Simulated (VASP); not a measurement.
# Pd in VASP: single point with LDA

Aim: the single point of Pd with LDA.

Everything below comes from runs of VASP 6.6.1. Logs are shortened: lines on timing, memory, paths and dates and some standing lists are left out, and cuts for length are marked.

## 1. The cell of the first run

The cell holds a slab with vacuum, 12 atoms: a = 5.501 Å, b = 5.501 Å, c = 16.492 Å, α = 90.00°, β = 90.00°, γ = 60.00°.

## 2. Single point, LDA

The input, INCAR:

```
SYSTEM = Pd
PREC = Accurate ; ENCUT = 520
EDIFF = 1E-7 ; ISMEAR = -1
SIGMA = 0.1 ; LREAL = .False.
LASPH = .True. ; NELM = 60
ALGO = Normal ; ISIF = 2
LWAVE = .False. ; LCHARG = .False.
GGA = CA ; NBANDS = 72
```

The input, KPOINTS:

```
regular mesh
0
Gamma
  3 3 1
  0 0 0
```

The input, POSCAR:

```
Pd
1.0
    5.5012911388      0.0000002887      0.0000000000
    2.7506453194      4.7642580241      0.0000000000
    0.0000000000      0.0000000000     16.4917850000
Pd
12
Direct
    0.1666666667      0.1666666667      0.0606362167
    0.6666666667      0.1666666667      0.0606362167
    0.1666666667      0.6666666667      0.0606362167
    0.6666666667      0.6666666667      0.0606362167
   -0.1666666667      0.3333333333      0.1922674528
    0.3333333333      0.3333333333      0.1922674528
   -0.1666666667      0.8333333333      0.1922674528
    0.3333333333      0.8333333333      0.1922674528
    0.0000000000      0.0000000000      0.3238513591
    0.5000000000      0.0000000000      0.3238513591
    0.0000000000      0.5000000000      0.3238513591
    0.5000000000      0.5000000000      0.3238513591
```

Potentials or basis: VASP PAW LDA potentials, release 64 (Pd).

Started as:

```sh
> cat potpaw_LDA.64/Pd/POTCAR > POTCAR
> mpirun -np 1 vasp_std > vasp.out
```

OUTCAR:

```text
SYSTEM = Pd
   PREC = Accurate
   ENCUT = 520
   EDIFF = 1E-7
   ISMEAR = -1
   LREAL = .False.
   LASPH = .True.
   NELM = 60
   ISIF = 2
   GGA = CA

 ion  position               nearest neighbor table
   1  0.167  0.167  0.061-   6 2.69   8 2.69   5 2.69   4 2.75   4 2.75   3 2.75   3 2.75   2 2.75
                             2 2.75
   2  0.667  0.167  0.061-   5 2.69   7 2.69   6 2.69   3 2.75   3 2.75   4 2.75   4 2.75   1 2.75
                             1 2.75
   3  0.167  0.667  0.061-   8 2.69   6 2.69   7 2.69   2 2.75   2 2.75   1 2.75   1 2.75   4 2.75
                             4 2.75
   4  0.667  0.667  0.061-   7 2.69   5 2.69   8 2.69   1 2.75   1 2.75   2 2.75   2 2.75   3 2.75
                             3 2.75
   5  0.833  0.333  0.192-   9 2.69  12 2.69  11 2.69   2 2.69   4 2.69   1 2.69   8 2.75   8 2.75
                             7 2.75   7 2.75   6 2.75   6 2.75
   6  0.333  0.333  0.192-  10 2.69  11 2.69  12 2.69   1 2.69   3 2.69   2 2.69   7 2.75   7 2.75
                             8 2.75   8 2.75   5 2.75   5 2.75
   7  0.833  0.833  0.192-  11 2.69  10 2.69   9 2.69   4 2.69   2 2.69   3 2.69   6 2.75   6 2.75
                             5 2.75   5 2.75   8 2.75   8 2.75
   8  0.333  0.833  0.192-  12 2.69   9 2.69  10 2.69   3 2.69   1 2.69   4 2.69   5 2.75   5 2.75
                             6 2.75   6 2.75   7 2.75   7 2.75
   9  0.000  0.000  0.324-   5 2.69   8 2.69   7 2.69  12 2.75  12 2.75  11 2.75  11 2.75  10 2.75
[... 14 lines left out ...]
 A1 = (  -2.7506453194,  -4.7642580241,   0.0000000000)
 A2 = (   5.5012911388,   0.0000002887,   0.0000000000)
 A3 = (   0.0000000000,   0.0000000000,  16.4917850000)

Analysis of symmetry for initial positions (statically):
=====================================================================
 Subroutine PRICEL returns following result:

  LATTYP: Found a hexagonal cell.
 ALAT       =     2.7506455694
 C/A-ratio  =     5.9956052439

  Lattice vectors:

 A1 = (  -1.3753226597,  -2.3821290120,   0.0000000000)
 A2 = (   2.7506455694,   0.0000001443,   0.0000000000)
 A3 = (   0.0000000000,   0.0000000000,  16.4917850000)

   4 primitive cells build up your supercell.

 Routine SETGRP: Setting up the symmetry group for a
 hexagonal supercell.

 Subroutine GETGRP returns: Found  6 space group operations
 (whereof  6 operations were pure point group operations)
 out of a pool of 24 trial point group operations.

The static configuration has the point symmetry C_3v.

Analysis of symmetry for dynamics (positions and initial velocities):
[... 112 lines left out ...]
   PSTRESS=    0.0 pullay stress
   NELECT =     120.0000    total number of electrons
   NUPDOWN=      -1.0000    fix difference up-down
   EMIN   =  10.00;   EMAX   =-10.00  energy-range for DOS
   EFERMI =   0.00;   METHOD = LEGACY
   ISMEAR =    -1;   SIGMA  =   0.10  broadening in eV -4-tet -1-fermi 0-gaus
   EFERMI_NEDOS =   21; number of points for ismear=-14 and -15
   IALGO  =     38    algorithm
   IMIX   =      4    mixing-type and parameters
     AMIX     =   0.40;   BMIX     =  1.00
     AMIX_MAG =   1.60;   BMIX_MAG =  1.00
  volume/ion in A,a.u.               =      36.02       243.08
  Fermi-wavevector in a.u.,A,eV,Ry     =   1.067971  2.018172 15.518284  1.140562
  Thomas-Fermi vector in A             =   2.203604
   LORBIT       =      0    0 simple, 1 ext, 2 COOP (PROOUT), +10 PAW based schemes
   GGA     = CA    functional components
   LHFCALC =     F    Hartree Fock is set to
   AEXX    =    0.0000 exact exchange contribution
   IVDW    =     0    specifies the selected vdW correction
   LEPSILON=     F    determine dielectric tensor
   LRPA    =     F    only Hartree local field effects (RPA)
 non-spin polarized calculation
  energy-cutoff  :      520.00
  volume of cell :      432.24
 maximum number of plane-waves:     11682
 NGX is ok and might be reduce to    42

 number of electron     119.9999945 magnetization

 Free energy of the ion-electron system (eV)
  ---------------------------------------------------
  ext. energy  EPLUGINS =         0.00000000
  ---------------------------------------------------
  free energy    TOTEN  =       -72.08401948 eV

  energy without entropy =      -71.30409051  energy(sigma->0) =      -71.69405500

 E-fermi :   0.6961     XC(G=0):  -6.5483

 val. band max:        0.6902999123   @ k =   0.0000   0.0000   0.0000
 cond. band min:       0.7049137019   @ k =   0.3333   0.0000   0.0000
 fundamental gap:      0.0146137896
 Fermi energy:         0.6961492626

 k-point     1 :       0.0000    0.0000    0.0000
  band No.  band energies     occupation
      1      -5.9479      2.00000
      2      -4.5552      2.00000
      3      -4.5164      2.00000
      4      -4.5164      2.00000
      5      -4.5164      2.00000
      6      -4.4905      2.00000
[... 214 lines left out ...]
     71       6.2903      0.00000
     72       6.2903      0.00000

------------------------ aborting loop because EDIFF is reached ----------------------------------------

  FORCE on cell =-STRESS in cart. coord.  units (eV):
  Direction    XX          YY          ZZ          XY          YZ          ZX
  --------------------------------------------------------------------------------------
  -------------------------------------------------------------------------------------
  Total      -13.3188271    -13.3188271      0.2535088     -0.0000000     -0.0000000     -0.0000000
  in kB      -49.3683949    -49.3683949      0.9396717     -0.0000000     -0.0000000     -0.0000000
  external PRESSURE =     -32.5990394 kB  Pullay stress =       0.0000000 kB

 VOLUME and BASIS-vectors are now :
 -----------------------------------------------------------------------------
  energy-cutoff  :      520.00
  volume of cell :      432.24
      direct lattice vectors                 reciprocal lattice vectors
     5.501291139  0.000000289  0.000000000     0.181775515 -0.104948130  0.000000000
     2.750645319  4.764258024  0.000000000    -0.000000011  0.209896279  0.000000000
     0.000000000  0.000000000 16.491785000     0.000000000  0.000000000  0.060636250

 POSITION                                       TOTAL-FORCE (eV/Angst)
 -----------------------------------------------------------------------------------
      1.37532      0.79404      1.00000         0.000000      0.000000     -0.017517
      4.12597      0.79404      1.00000         0.000000     -0.000000     -0.017517
      2.75065      3.17617      1.00000         0.000000      0.000000     -0.017517
      5.50129      3.17617      1.00000        -0.000000      0.000000     -0.017517
      5.50129      1.58809      3.17083         0.000000     -0.000000     -0.004945
      2.75065      1.58809      3.17083         0.000000      0.000000     -0.004945
      6.87661      3.97022      3.17083         0.000000     -0.000000     -0.004945
      4.12597      3.97022      3.17083        -0.000000      0.000000     -0.004945
      0.00000      0.00000      5.34089        -0.000000      0.000000      0.022462
      2.75065      0.00000      5.34089        -0.000000     -0.000000      0.022462
      1.37532      2.38213      5.34089        -0.000000     -0.000000      0.022462
      4.12597      2.38213      5.34089         0.000000     -0.000000      0.022462
 -----------------------------------------------------------------------------------
    total drift:                                0.000000      0.000000     -0.000917

  FREE ENERGIE OF THE ION-ELECTRON SYSTEM (eV)
  ---------------------------------------------------
  free  energy   TOTEN  =       -72.0840194824 eV

  energy  without entropy=      -71.3040905082  energy(sigma->0) =      -71.69405500
```

stdout:

```text
POSCAR found type information on POSCAR Pd
 POSCAR found :  1 types and      12 ions
 scaLAPACK will be used
 LDA part: xc-table for (Slater(with rela. corr.)+CA(PZ))
 , standard interpolation
 POSCAR, INCAR and KPOINTS ok, starting setup
 FFT: planning ... GRIDC
 FFT: planning ... GRID_SOFT
 FFT: planning ... GRID
 WAVECAR not read
 entering main loop
```

Run time: 3 min. Hardware: 1 thread of Intel Xeon Platinum 8488C (Sapphire Rapids), shared host; peak memory 0.38 GiB.

Results:

- Free energy: -72.0840 eV
- Largest force: 0.022 eV/Å
- Band gap on the k mesh: zero (bands 60 and 61 overlap by 0.44 eV)

Forces on the atoms (eV/Å):
```
Pd   0.000  0.000 -0.018
Pd   0.000  0.000 -0.018
Pd   0.000  0.000 -0.018
Pd   0.000  0.000 -0.018
Pd   0.000  0.000 -0.005
Pd   0.000  0.000 -0.005
Pd   0.000  0.000 -0.005
Pd   0.000  0.000 -0.005
Pd   0.000  0.000  0.022
Pd   0.000  0.000  0.022
Pd   0.000  0.000  0.022
Pd   0.000  0.000  0.022
```

Levels at points of the mesh, in eV from the Fermi level:
| k point | band 58 | band 59 | band 60 | band 61 | band 62 | band 63 |
| --- | --- | --- | --- | --- | --- | --- |
| (0.00, 0.00, 0.00) | 0.25 | 0.25 | 0.25 | 0.31 | 0.31 | 0.31 |

Caveat: the k points lie up to 0.44 Å⁻¹ apart; there is no dipole correction, which matters where the two faces differ.
